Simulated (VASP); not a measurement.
A run of VASP 6.6.1 is set up as follows.

File INCAR:

```
SYSTEM = ZnSe
ALGO     = Normal         ! electronic algorithm
DIPOL    = 0.5 0.5 0.500
EDIFF    = 1E-6           ! SCF threshold, eV
ENCUT    = 400            ! plane-wave cutoff, eV
GGA      = PE             ! functional
GGA_COMPAT= .FALSE.      
IDIPOL   = 3            
ISIF     = 2              ! what is computed and relaxed
ISMEAR   = 0              ! smearing method
IVDW     = 12             ! dispersion correction
LASPH    = .TRUE.         ! aspherical terms in the spheres
LCHARG   = .TRUE.         ! write CHGCAR
LDIPOL   = .TRUE.       
LELF     = .TRUE.         ! ELF
LREAL    = .FALSE.        ! projectors in reciprocal space
LVACPOTAV= .TRUE.       
LVHAR    = .TRUE.       
LWAVE    = .FALSE.        ! write WAVECAR
NBANDS   = 16             ! bands
NELM     = 120            ! most SCF steps
NELMDL   = -8           
PREC     = Accurate       ! precision mode
SIGMA    = 0.02           ! smearing width, eV
```

Contents of KPOINTS:

```
k-points
0
G
  9 9 1
  0 0 0
```

Contents of POSCAR:

```
ZnSe
1.0
    4.0070000000      0.0000000000      0.0000000000
   -2.0035000000      3.4701637930      0.0000000000
    0.0000000000      0.0000000000     28.0000000000
Zn Se
1 1
Direct
    0.3333333333      0.6666666667      0.5178571429
    0.6666666667      0.3333333333      0.4821428571
```

Potentials or basis: VASP PAW PBE potentials, release 64 (Zn, Se).

Run with:

```console
$ cat potpaw_PBE.64/Zn/POTCAR potpaw_PBE.64/Se/POTCAR > POTCAR
$ mpirun -np 1 vasp_std > vasp.out
```

Q: Predict the band gap on the k mesh.

A: 1.41 eV.

Q: Predict the dispersion energy per atom.

A: -0.138 eV.

Q: What does it give for the largest force?

A: 1.654 eV/Å.

Forces in eV/Å, atoms in the order of the input:
```
Zn   0.000  0.000 -1.654
Se   0.000  0.000  1.654
```

Time and hardware: the PBE+D3(BJ) single point behind this (2 atoms in its input) took 2.1 min on one MPI rank of Intel Xeon (Emerald Rapids). The host was shared, so the time is rough.
